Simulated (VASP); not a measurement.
Input of a VASP 6.6.1 run:

File INCAR:

```
PREC     = Accurate       # precision mode
ENCUT    = 500            # plane-wave cutoff, eV
EDIFF    = 1E-6           # SCF threshold, eV
ISMEAR   = 0              # smearing method
SIGMA    = 0.02           # smearing width, eV
LREAL    = F              # projectors in reciprocal space
LASPH    = T              # aspherical terms in the spheres
NELM     = 120            # most SCF steps
ALGO     = Normal         # electronic algorithm
ISIF     = 2              # what is computed and relaxed
LWAVE    = F              # write WAVECAR
LCHARG   = T              # write CHGCAR
GGA      = PE             # functional
LELF     = T              # ELF
LVHAR    = T            
NBANDS   = 16             # bands
GGA_COMPAT= F
```

The input KPOINTS:

```
regular mesh
0
Gamma
  10 10 10
```

File POSCAR:

```
ZnS
1.0
    0.0000000000      2.8011180119      2.8011180119
    2.8011180119      0.0000000000      2.8011180119
    2.8011180119      2.8011180119      0.0000000000
Zn S
1 1
Direct
    0.2500000000      0.2500000000      0.2500000000
    0.0000000000      0.0000000000      0.0000000000
```

Potentials or basis: VASP PAW PBE potentials, release 64 (Zn, S).

Run with:

```sh
$ cat potpaw_PBE.64/Zn/POTCAR potpaw_PBE.64/S/POTCAR > POTCAR
$ mpirun -np 1 vasp_std > vasp.out
```

What does it give for the pressure?

-4.9 GPa.

Estimate the band gap on the k mesh.

1.65 eV.

Caveat: the cell stands under tension. PBE gaps usually lie below the measured ones, often by a third to a half.

The PBE single point behind this (2 atoms in its input) took 24 s (wall time) on one MPI rank of Intel Xeon 8481C. The host was shared, so the time is rough.
